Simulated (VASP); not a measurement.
TiTe:

```
CELL_PARAMETERS angstrom
0.00000 3.31060 3.31060
3.31060 0.00000 3.31060
3.31060 3.31060 0.00000
ATOMIC_POSITIONS crystal
Ti 0.00000 0.00000 0.00000
Te 0.25000 0.25000 0.25000
```

Program: VASP 6.6.1. Alike in all runs: task single point; cell as given; k mesh 5 × 5 × 5; cutoff (eV) 500; smearing gaussian 0.05 eV.

**Question.** Order these runs on this cell by their pressure, lowest first.
A. level LDA+U; potentials or basis VASP PAW LDA potentials, release 64 (Ti_sv, Te); spin collinear; U Ti d U = 7.0 eV
B. level PBE; potentials or basis VASP PAW PBE potentials, release 64 (Ti_sv, Te); spin collinear, zero start; fixed moment (μB) 0.0
C. level PBE+U; potentials or basis VASP PAW PBE potentials, release 64 (Ti_sv, Te); spin collinear; U Ti d U = 6.0 eV

**Answer.** B (-6.3 GPa), A (0.0 GPa), C (2.5 GPa).

Caveats: the U is typed as a test and isn't derived for this compound (at least some runs); the cell stands under tension (at least some runs); the total moment is fixed, so each spin has its own Fermi level (at least some runs).

Wall time of the runs with 2 atoms in the input: PBE single point, 34 s on one MPI rank of Intel Xeon (Emerald Rapids); LDA+U single point, 37 s on one MPI rank of Intel Xeon 8481C; PBE+U single point, 59 s on one MPI rank of Intel Xeon 8481C. Each time covers all that its run computed. The hosts were shared, so the times are rough.
